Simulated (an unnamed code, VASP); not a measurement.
One calculation of TaS2, two programs

INCAR

```
ALGO = Normal
DIPOL = 0.5 0.5 0.361
EDIFF = 1E-6
ENCUT = 400
GGA = PE
GGA_COMPAT = F
IDIPOL = 3
ISIF = 2
ISMEAR = 0
IVDW = 12
LASPH = T
LCHARG = F
LDIPOL = T
LREAL = F
LWAVE = F
NBANDS = 18
NELM = 120
NELMDL = -8
PREC = Accurate
SIGMA = 0.04
```

File KPOINTS:

```
k-points
0
Gamma
  12 12 1
```

Contents of POSCAR:

```
TaS2
1.0
    3.2912912911      0.0000000000      0.0000000000
   -1.6456456456      2.8503418694      0.0000000000
    0.0000000000      0.0000000000     25.9200000000
S Ta
2 1
Direct
    0.6666666667      0.3333333333      0.2999038160
    0.6666666667      0.3333333333      0.4212069505
    0.3333333333      0.6666666667      0.3606674603
```

Input for the unnamed code:

```yaml
crystal:
  lattice:
    - [3.2912912911, 0.0, 0.0]
    - [-1.6456456456, 2.8503418694, 0.0]
    - [0.0, 0.0, 25.92]
  atoms:
    - { symbol: S, position: [0.6666666667, 0.3333333333, 0.299903816] }
    - { symbol: Ta, position: [0.3333333333, 0.6666666667, 0.3606674603] }
    - { symbol: S, position: [0.6666666667, 0.3333333333, 0.4212069505] }
basis:
  ecutwfc: 420
kpoints:
  mp_grid: { grid: [12, 12, 1] }
hamiltonian:
  xc: pbe
  dispersion: d3bj
  pseudopotentials: { kind: paw, paw: { folder: soft_1 } }
scf:
  occupations: { method: gaussian, width: 0.04 }
  n_extra_bands: 7
  max_iter: 160
output:
  forces: true
  eigenvalues: true
efield:
  axis: 3
  dipole_correction: true
```

Alike in both runs: task single point; functional PBE; dispersion D3(BJ); k mesh 12 × 12 × 1; occupations gaussian, width 0.04 eV; no spin polarisation.

|  | VASP | unnamed code |
| --- | --- | --- |
| version | VASP 6.6.1 | unnamed code |
| potentials or method | VASP PAW PBE potentials, release 64 (S, Ta_pv), cutoff 400 eV | scalar-relativistic, plane waves, PAW |
| valence electrons in the cell | 23 | 25 |

```csv
,VASP,unnamed code,unnamed code less VASP
gap on the k mesh at the Fermi level (eV),none,none,-
rms of the force components (eV/Å),0.035,0.033,-0.0015
```

A gap of «none» marks a metal or a gap that the smearing closes. VASP's potentials hold 23 valence electrons a cell and the unnamed code's 25, so a difference there can come from the potentials and not from the codes.

Neither program's run includes spin-orbit coupling.

Time and hardware:

- unnamed code: 6.2 s of wall time on 2 threads of an Intel Xeon Platinum 8259CL (Skylake/Cascade Lake), started by `dft run input.yaml --threads 2 --pin off --max-ram 5120MiB --backend cpu --events-out ev --progress --plain --runs-dir out`.

Each time is that of a single run on a host shared with other jobs, which can slow it. A time includes anything else that the run computed. The unnamed code was a development build. These times show the scale of the cost.
